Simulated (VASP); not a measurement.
# CrCuO2 (R-3m) in VASP: single point with PBE

Aim: the single point of CrCuO2 with PBE.

Everything below comes from runs of VASP 6.6.1. Logs are shortened: lines on timing, memory, paths and dates and some standing lists are left out, and cuts for length are marked.

### Step 1. The cell of the first run

The structure is trigonal, space group R-3m (No. 166). Conventional cell: a = 2.726 Å, b = 2.726 Å, c = 18.395 Å, α = 90.00°, β = 90.00°, γ = 120.00°. Within 2.6 Å of Cr (site symmetry -3m) lie 6 O at 1.96 Å. Within 2.5 Å of Cu (site symmetry -3m) lie 2 O at 1.89 Å. Within 2.5 Å of O (site symmetry 3m) lie 1 Cu at 1.89 Å and 3 Cr at 1.96 Å.

### Step 2. Single point, PBE

Contents of POSCAR:

```
CrCuO2
1.0
    1.3632197194      0.7870552720      6.1315789248
   -1.3632197194      0.7870552720      6.1315789248
    0.0000000000     -1.5741105440      6.1315789248
Cr Cu O
1 1 2
Direct
    0.5000000000      0.5000000000      0.5000000000
    0.0000000000      0.0000000000      0.0000000000
    0.1027670415      0.1027670415      0.1027670415
    0.8972329585      0.8972329585      0.8972329585
```

Contents of INCAR.step1:

```
ALGO = Normal ; EDIFF = 1E-6
ENCUT = 520 ; GGA = PE
GGA_COMPAT = False ; ISIF = 2
ISMEAR = 0 ; LASPH = True
LCHARG = True ; LMAXMIX = 4
LORBIT = 11 ; LREAL = False
LWAVE = False ; NBANDS = 26
NEDOS = 2001 ; NELM = 120
PREC = Accurate ; SIGMA = 0.05
```

Contents of KPOINTS.step1:

```
k-points
0
Gamma
  14 14 14
```

Contents of INCAR.step2:

```
ALGO = Normal ; EDIFF = 1E-6
ENCUT = 520 ; GGA = PE
GGA_COMPAT = False ; ICHARG = 11
ISIF = 2 ; ISMEAR = -5
LASPH = True ; LCHARG = False
LMAXMIX = 4 ; LORBIT = 11
LREAL = False ; LWAVE = False
NEDOS = 2001 ; NELM = 120
PREC = Accurate ; SIGMA = 0.05
```

Contents of KPOINTS.step2:

```
k-points
0
Gamma
  21 21 21
```

Potentials or basis: VASP PAW PBE potentials, release 64 (Cr_pv, Cu, O).

Started as:

```sh
cat potpaw_PBE.64/Cr_pv/POTCAR potpaw_PBE.64/Cu/POTCAR potpaw_PBE.64/O/POTCAR > POTCAR
cp INCAR.step1 INCAR
cp KPOINTS.step1 KPOINTS
mpirun -np 1 vasp_std > vasp.out
cp INCAR.step2 INCAR
cp KPOINTS.step2 KPOINTS
mpirun -np 1 vasp_std > vasp.out
```

OUTCAR:

```text
EDIFF = 1E-6
   ENCUT = 520
   GGA = PE
   ICHARG = 11
   ISIF = 2
   ISMEAR = -5
   LASPH = True
   LORBIT = 11
   LREAL = False
   NELM = 120
   PREC = Accurate

 ion  position               nearest neighbor table
   1  0.500  0.500  0.500-   3 1.96   3 1.96   4 1.96   4 1.96   3 1.96   4 1.96
   2  0.000  0.000  0.000-   3 1.89   4 1.89
   3  0.103  0.103  0.103-   2 1.89   1 1.96   1 1.96   1 1.96
   4  0.897  0.897  0.897-   2 1.89   1 1.96   1 1.96   1 1.96

  LATTYP: Found a trigonal (rhomboedric) cell.
 ALAT       =     6.3304094746
 COS(alpha) =     0.9072533761

  Lattice vectors:

 A1 = (   1.3632197194,   0.7870552720,   6.1315789248)
 A2 = (  -1.3632197194,   0.7870552720,   6.1315789248)
 A3 = (   0.0000000000,  -1.5741105440,   6.1315789248)

Analysis of symmetry for initial positions (statically):
=====================================================================
 Subroutine PRICEL returns:
 Original cell was already a primitive cell.

 Routine SETGRP: Setting up the symmetry group for a
 trigonal (rhombohedral) supercell.

 Subroutine GETGRP returns: Found 12 space group operations
 (whereof 12 operations were pure point group operations)
 out of a pool of 12 trial point group operations.

The static configuration has the point symmetry D_3d.

Analysis of symmetry for dynamics (positions and initial velocities):
=====================================================================
 Subroutine PRICEL returns:
 Original cell was already a primitive cell.

 Routine SETGRP: Setting up the symmetry group for a
 trigonal (rhombohedral) supercell.

 Subroutine GETGRP returns: Found 12 space group operations
 (whereof 12 operations were pure point group operations)
 out of a pool of 12 trial point group operations.

The dynamic configuration has the point symmetry D_3d.

 Subroutine INISYM returns: Found 12 space group operations
 (whereof 12 operations are pure point group operations),
 and found     1 'primitive' translations

----------------------------------------------------------------------------------------

                                     Primitive cell

  volume of cell :      39.4725

  direct lattice vectors                    reciprocal lattice vectors
     1.363219719  0.787055272  6.131578925     0.366778732  0.211759800  0.054363376
    -1.363219719  0.787055272  6.131578925    -0.366778732  0.211759800  0.054363376
     0.000000000 -1.574110544  6.131578925     0.000000000 -0.423519599  0.054363376

  length of vectors
     6.330409475  6.330409475  6.330409475     0.426994412  0.426994412  0.426994412

  position of ions in fractional coordinates (direct lattice)
     0.500000000  0.500000000  0.500000000
     0.000000000  0.000000000  0.000000000
     0.102767042  0.102767042  0.102767042
     0.897232958  0.897232958  0.897232958

  ion indices of the primitive-cell ions
   primitive index   ion index
                 1           1
                 2           2
                 3           3
                 4           4

----------------------------------------------------------------------------------------

 KPOINTS: k-points

Automatic generation of k-mesh.
 Grid dimensions read from file:
 generate k-points for:   21   21   21

 Generating k-lattice:

  Cartesian coordinates                     Fractional coordinates (reciprocal lattice)
     0.017465654  0.010083800  0.002588732     0.047619048 -0.000000000 -0.000000000
    -0.017465654  0.010083800  0.002588732    -0.000000000  0.047619048 -0.000000000
     0.000000000 -0.020167600  0.002588732    -0.000000000 -0.000000000  0.047619048

  Length of vectors
     0.020333067  0.020333067  0.020333067

  Shift w.r.t. Gamma in fractional coordinates (k-lattice)
     0.000000000  0.000000000  0.000000000

 TETIRR: Found   4641 inequivalent tetrahedra from    55566

 Subroutine IBZKPT returns following result:
 ===========================================

 Found    891 irreducible k-points:

 Following reciprocal coordinates:
            Coordinates               Weight
  0.000000  0.000000  0.000000      1.000000
  0.047619 -0.000000 -0.000000      6.000000
  0.095238  0.000000  0.000000      6.000000
  0.142857  0.000000 -0.000000      6.000000
  0.190476  0.000000  0.000000      6.000000
  0.238095  0.000000  0.000000      6.000000
[... 16 lines left out ...]
 -0.428571  0.047619  0.000000     12.000000
 -0.380952  0.047619 -0.000000     12.000000
 [... further k-points ...]
   k-points           NKPTS =    891   k-points in BZ     NKDIM =    891   number of bands    NBANDS=     21
   number of dos      NEDOS =   2001   number of ions     NIONS =      4
   total plane-waves  NPLWV = 110592
   dimension x,y,z NGX =    48 NGY =   48 NGZ =   48
   dimension x,y,z NGXF=    96 NGYF=   96 NGZF=   96
   ions per type =               1   1   2
   NGX,Y,Z   is equivalent  to a cutoff of  12.61, 12.61, 12.61 a.u.
   NGXF,Y,Z  is equivalent  to a cutoff of  25.21, 25.21, 25.21 a.u.
 SYSTEM =  unknown system
   PREC   = accura    normal or accurate (medium, high low for compatibility)
   ISTART =      0    job   : 0-new  1-cont  2-samecut
   ICHARG =     11    charge: 1-file 2-atom 10-const
   ISPIN  =      1    spin polarized calculation?
   LNONCOLLINEAR =      F non collinear calculations
   LSORBIT =      F    spin-orbit coupling
   LASPH  =      T    aspherical Exc in radial PAW
   ENCUT  =  520.0 eV  38.22 Ry    6.18 a.u.  11.77 11.77 11.77*2*pi/ulx,y,z
   NELM   =    120;   NELMIN=  2; NELMDL=  0     # of ELM steps
   EDIFF  = 0.1E-05   stopping-criterion for ELM
   LREAL  =      F    real-space projection
   EDIFFG = 0.1E-04   stopping-criterion for IOM
   NSW    =      0    number of steps for IOM
   IBRION =     -1    ionic relax: 0-MD 1-quasi-New 2-CG
   NFREE  =      0    steps in history (QN), initial steepest desc. (CG)
   ISIF   =      2    stress and relaxation
   ISYM   =      2    0-nonsym 1-usesym 2-fastsym
   POTIM  = 0.5000    time-step for ionic-motion
   TEBEG  =    0.0;   TEEND  =   0.0 temperature during run
   PSTRESS=    0.0 pullay stress
   NELECT =      35.0000    total number of electrons
   NUPDOWN=      -1.0000    fix difference up-down
   EMIN   =  10.00;   EMAX   =-10.00  energy-range for DOS
   EFERMI =   0.00;   METHOD = LEGACY
   ISMEAR =    -5;   SIGMA  =   0.05  broadening in eV -4-tet -1-fermi 0-gaus
   EFERMI_NEDOS =   21; number of points for ismear=-14 and -15
   IALGO  =     38    algorithm
   IMIX   =      4    mixing-type and parameters
     AMIX     =   0.40;   BMIX     =  1.00
     AMIX_MAG =   1.60;   BMIX_MAG =  1.00
  volume/ion in A,a.u.               =       9.87        66.59
  Fermi-wavevector in a.u.,A,eV,Ry     =   1.572773  2.972109 33.655560  2.473614
  Thomas-Fermi vector in A             =   2.674157
   LORBIT       =     11    0 simple, 1 ext, 2 COOP (PROOUT), +10 PAW based schemes
   GGA     = PE    functional components
   LHFCALC =     F    Hartree Fock is set to
   AEXX    =    0.0000 exact exchange contribution
   IVDW    =     0    specifies the selected vdW correction
   LEPSILON=     F    determine dielectric tensor
   LRPA    =     F    only Hartree local field effects (RPA)
 non-spin polarized calculation
 Fermi weights with tetrahedron method with Bloechl corrections
  energy-cutoff  :      520.00
  volume of cell :       39.47
 maximum number of plane-waves:      1080

 number of electron      34.9999985 magnetization

 Free energy of the ion-electron system (eV)
  ---------------------------------------------------
  ext. energy  EPLUGINS =         0.00000000
  ---------------------------------------------------
  free energy    TOTEN  =       -27.97619161 eV

  energy without entropy =      -27.97619161  energy(sigma->0) =      -27.97619161

 E-fermi :   7.3603     XC(G=0): -12.3013

 val. band max:        7.3824720923   @ k =  -0.4286  -0.4286   0.3810
 cond. band min:       7.3427030279   @ k =   0.3333   0.3333   0.1429
 fundamental gap:     -0.0397690645
 Fermi energy:         7.3602609717

 k-point     1 :       0.0000    0.0000    0.0000
  band No.  band energies     occupation
      1     -36.5663      2.00000
      2     -36.5019      2.00000
      3     -36.5019      2.00000
      4     -13.5277      2.00000
      5     -12.3380      2.00000
      6      -1.6536      2.00000
[... 13 lines left out ...]
     20       9.4031      0.00000
     21       9.7993      0.00000

 k-point     2 :       0.0476   -0.0000   -0.0000
  band No.  band energies     occupation
      1     -36.5644      2.00000
      2     -36.5113      2.00000
      3     -36.5039      2.00000
      4     -13.4975      2.00000
      5     -12.3319      2.00000
      6      -1.6088      2.00000
[... 13 lines left out ...]
     20       9.4322      0.00000
     21       9.7561      0.00000

 k-point     3 :       0.0952    0.0000    0.0000
  band No.  band energies     occupation
      1     -36.5588      2.00000
      2     -36.5387      2.00000
      3     -36.5099      2.00000
      4     -13.4087      2.00000
      5     -12.3149      2.00000
      6      -1.4773      2.00000
[... 13 lines left out ...]
     20       9.4895      0.00000
     21       9.6398      0.00000

 k-point     4 :       0.1429    0.0000   -0.0000
  band No.  band energies     occupation
      1     -36.5818      2.00000
      2     -36.5498      2.00000
      3     -36.5193      2.00000
      4     -13.2674      2.00000
      5     -12.2879      2.00000
      6      -1.2676      2.00000
[... 13 lines left out ...]
     20       9.4359      0.00000
     21       9.6560      0.00000

 k-point     5 :       0.1905    0.0000    0.0000
  band No.  band energies     occupation
      1     -36.6360      2.00000
      2     -36.5385      2.00000
      3     -36.5312      2.00000
      4     -13.0836      2.00000
      5     -12.2526      2.00000
      6      -0.9942      2.00000
[... 13 lines left out ...]
     20       9.3624      0.00000
     21       9.7465      0.00000

 k-point     6 :       0.2381    0.0000    0.0000
  band No.  band energies     occupation
      1     -36.6966      2.00000
      2     -36.5445      2.00000
      3     -36.5258      2.00000
      4     -12.8718      2.00000
      5     -12.2109      2.00000
      6      -0.6783      2.00000
[... 13 lines left out ...]
     20       9.3656      0.00000
     21       9.8239      0.00000

 k-point     7 :       0.2857    0.0000   -0.0000
  band No.  band energies     occupation
      1     -36.7581      2.00000
      2     -36.5582      2.00000
      3     -36.5128      2.00000
      4     -12.6516      2.00000
      5     -12.1632      2.00000
      6      -0.3487      2.00000
[... 13 lines left out ...]
     20       9.4288      0.00000
     21       9.8578      0.00000
[... 291 lines left out ...]
      1     -36.8793      2.00000
      2     -36.5914      2.00000
      3     -36.4858      2.00000
      4     -12.2357      2.00000
      5     -11.9902      2.00000
      6      -0.2238      2.00000
[... 13 lines left out ...]
     20       9.5353      0.00000
     21       9.9819      0.00000

 k-point    21 :       0.4762    0.0476   -0.0000
  band No.  band energies     occupation
      1     -36.9048      2.00000
      2     -36.5976      2.00000
      3     -36.4802      2.00000
      4     -12.1887      2.00000
      5     -11.9078      2.00000
      6      -0.4288      2.00000
[... 13 lines left out ...]
     20       9.5612      0.00000
     21       9.9593      0.00000

 k-point    22 :      -0.4762    0.0476    0.0000
  band No.  band energies     occupation
      1     -36.9136      2.00000
      2     -36.5997      2.00000
      3     -36.4783      2.00000
      4     -12.1777      2.00000
      5     -11.8736      2.00000
      6      -0.5052      2.00000
[... 13 lines left out ...]
     20       9.5528      0.00000
     21       9.9451      0.00000

 k-point    23 :      -0.4286    0.0476    0.0000
  band No.  band energies     occupation
      1     -36.9048      2.00000
      2     -36.5976      2.00000
      3     -36.4802      2.00000
      4     -12.1945      2.00000
      5     -11.9014      2.00000
      6      -0.4335      2.00000
[... 13 lines left out ...]
     20       9.4821      0.00000
     21       9.9646      0.00000

 k-point    24 :      -0.3810    0.0476   -0.0000
  band No.  band energies     occupation
      1     -36.8793      2.00000
      2     -36.5914      2.00000
      3     -36.4858      2.00000
      4     -12.2483      2.00000
      5     -11.9766      2.00000
      6      -0.2374      2.00000
[... 13 lines left out ...]
     20       9.4123      0.00000
     21       9.9718      0.00000

 [... further k-points ...]
[... 5 lines left out ...]
  --------------------------------------------------------------------------------------
  -------------------------------------------------------------------------------------
  Total        0.2125195      0.2125195      0.3011045      0.0000000      0.0000000      0.0000000
  in kB        8.6261048      8.6261048     12.2217444      0.0000000      0.0000000      0.0000000
  external PRESSURE =       9.8246514 kB  Pullay stress =       0.0000000 kB

 VOLUME and BASIS-vectors are now :
 -----------------------------------------------------------------------------
  energy-cutoff  :      520.00
  volume of cell :       39.47
      direct lattice vectors                 reciprocal lattice vectors
     1.363219719  0.787055272  6.131578925     0.366778732  0.211759800  0.054363376
    -1.363219719  0.787055272  6.131578925    -0.366778732  0.211759800  0.054363376
     0.000000000 -1.574110544  6.131578925     0.000000000 -0.423519599  0.054363376

 POSITION                                       TOTAL-FORCE (eV/Angst)
 -----------------------------------------------------------------------------------
      0.00000      0.00000      9.19737        -0.000000      0.000000     -0.000000
      0.00000      0.00000      0.00000         0.000000      0.000000     -0.000000
      0.00000      0.00000      1.89037         0.000000      0.000000     -0.011025
      0.00000      0.00000     16.50436         0.000000      0.000000      0.011025
 -----------------------------------------------------------------------------------
    total drift:                               -0.000000     -0.000000      0.000000

  FREE ENERGIE OF THE ION-ELECTRON SYSTEM (eV)
  ---------------------------------------------------
  free  energy   TOTEN  =       -27.9761916131 eV

  energy  without entropy=      -27.9761916131  energy(sigma->0) =      -27.97619161

 total charge

# of ion       s       p       d       tot
------------------------------------------
    1        0.321   6.401   4.217  10.939
    2        0.424   0.319   9.200   9.944
    3        1.563   3.465   0.000   5.029
    4        1.563   3.465   0.000   5.029
--------------------------------------------------
tot          3.871  13.651  13.418  30.940
```

It took 59 min on 1 thread of Oxide Virtual Turin-like, shared host; peak memory 0.93 GiB.

What came out:

```yaml
Valence_electrons_inside_the_program's_atomic_spheres: Cr 10.94; Cu 9.94; O 5.03
```

Levels at points of the mesh, in eV from the Fermi level:
| k point | band 13 | band 14 | band 15 | band 16 | band 17 | band 18 | band 19 | band 20 | band 21 |
| --- | --- | --- | --- | --- | --- | --- | --- | --- | --- |
| (0.00, 0.00, 0.00) | -2.71 | -2.71 | -2.19 | -2.19 | -1.43 | -0.58 | -0.58 | 2.04 | 2.44 |

Caveat: an odd number of electrons without spin polarisation forces a metal; a magnetic or distorted state may lie lower; the run has no spin polarisation; semilocal functionals often make such compounds metallic where correlation or magnetic order opens a gap, which also shifts bond lengths. Spin polarisation is off, so any magnetic state and its effect on volume and gap are missing.
